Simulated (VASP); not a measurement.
# Pt3Pb: electric field gradients with LDA

The system is Pt3Pb.

```
Pt Pb
1.0
     4.08487    0.00000    0.00000
     0.00000    4.08487    0.00000
     0.00000    0.00000    4.08487
Pt Pb
3 1
Cartesian
  0.0000 2.0424 2.0424
  2.0424 0.0000 2.0424
  2.0424 2.0424 0.0000
  0.0000 0.0000 0.0000
```

- Program: VASP 6.6.1
- Task: electric field gradients
- Functional: LDA
- Potentials or basis: VASP PAW LDA potentials, release 64 (Pt, Pb_d)
- Cutoff: 400 eV
- k mesh: 9 × 9 × 9
- Occupations: fermi-dirac, width 0.03 eV
- Spin: no spin polarisation
- Dipole correction: no
- Further INCAR settings: ALGO = Normal; EDIFF = 1e-08; NBANDS = 30

```yaml
Pressure: -6.1 GPa
Band_gap_on_the_k_mesh: zero (bands 22 and 23 overlap by 0.35 eV)
Largest_electric_field_gradient_by_atom: Pt -142.4; Pb -0.0 V/Å²
```

Levels at points of the mesh, in eV from the Fermi level:
| k point | band 20 | band 21 | band 22 | band 23 | band 24 | band 25 |
| --- | --- | --- | --- | --- | --- | --- |
| (0.00, 0.00, 0.00) | -0.96 | -0.42 | 0.07 | 0.07 | 0.07 | 1.41 |

Electric field gradients, principal values (V/Å²):
```
atom   least  middle  greatest (by size)
1 Pt  71.201  71.201            -142.403
2 Pt  71.201  71.201            -142.403
3 Pt  71.201  71.201            -142.403
4 Pb   0.000   0.000               0.000
```

Run time: 63 s on 1 thread of Intel(R) Xeon(R) Processor (Emerald Rapids) (shared host), peak memory 0.16 GiB.

Caveat: the cell stands under tension; without QUAD_EFG the Cq values of the log hold for a quadrupole moment of 1 mb, not for the nuclei; spin-orbit coupling is left out, which moves the levels of the heavy elements.
